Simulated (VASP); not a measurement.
Crystal: AlN.

```
Al N
1.0
     3.08862    0.00000   -0.15443
    -1.54431    2.67482    0.07722
    -0.24718    0.00000    4.94358
Al N
2 2
Cartesian
  -0.0004 1.7832 0.0075
  1.4203 0.8916 2.4021
  -0.0948 1.7832 1.8958
  1.3259 0.8916 4.2903
```

This cell differs from its parent crystal: engineering shear strain xz -0.1000, normal strain along z +0.0000.

- Program: VASP 6.6.1
- Task: relaxation of the atoms
- Functional: LDA
- Potentials or basis: VASP PAW LDA potentials, release 64 (Al, N)
- Cutoff: 520 eV
- k mesh: 9 × 9 × 6
- Occupations: gaussian, width 0.05 eV
- Spin: no spin polarisation

At the start: pressure 1.4 GPa; volume 10.18 Å³/atom.

Where does the relaxation end?

Over 8 steps the energy falls by 5.5 meV/atom at a fixed cell; space group Cc (No. 9, to 0.1 Å) before and after.

Step by step:
| step | energy change (eV) | largest force (eV/Å) | pressure (GPa) |
| --- | --- | --- | --- |
| 1 | 0.0000 | 0.6098 | 1.38 |
| 2 | -0.0142 | 0.3445 | 0.63 |
| 3 | -0.0215 | 0.0729 | 0.80 |
| 4 | -0.0218 | 0.0302 | 0.77 |
| 5 | -0.0218 | 0.0132 | 0.78 |
| 6 | -0.0218 | 0.0125 | 0.78 |
| 7 | -0.0219 | 0.0113 | 0.78 |
| 8 | -0.0219 | 0.0038 | 0.78 |

Final structure:
```
Al N
1.0
     3.08862    0.00000   -0.15443
    -1.54431    2.67482    0.07722
    -0.24718    0.00000    4.94358
Al N
2 2
Direct
  0.33913 0.66640 0.00212
  0.67273 0.33360 0.50212
  0.32863 0.66911 0.38288
  0.65952 0.33089 0.88288
```

Caveat: the cell differs from its parent crystal (engineering shear strain xz -0.1000, normal strain along z +0.0000).

Run time: the LDA relaxation behind this (4 atoms in its input) needed 2.1 min of wall time on one MPI rank of Intel Xeon 6975P-C (Granite Rapids). The command was `mpirun -np 1 vasp_std > vasp.out`. The host was shared, so the time is rough.
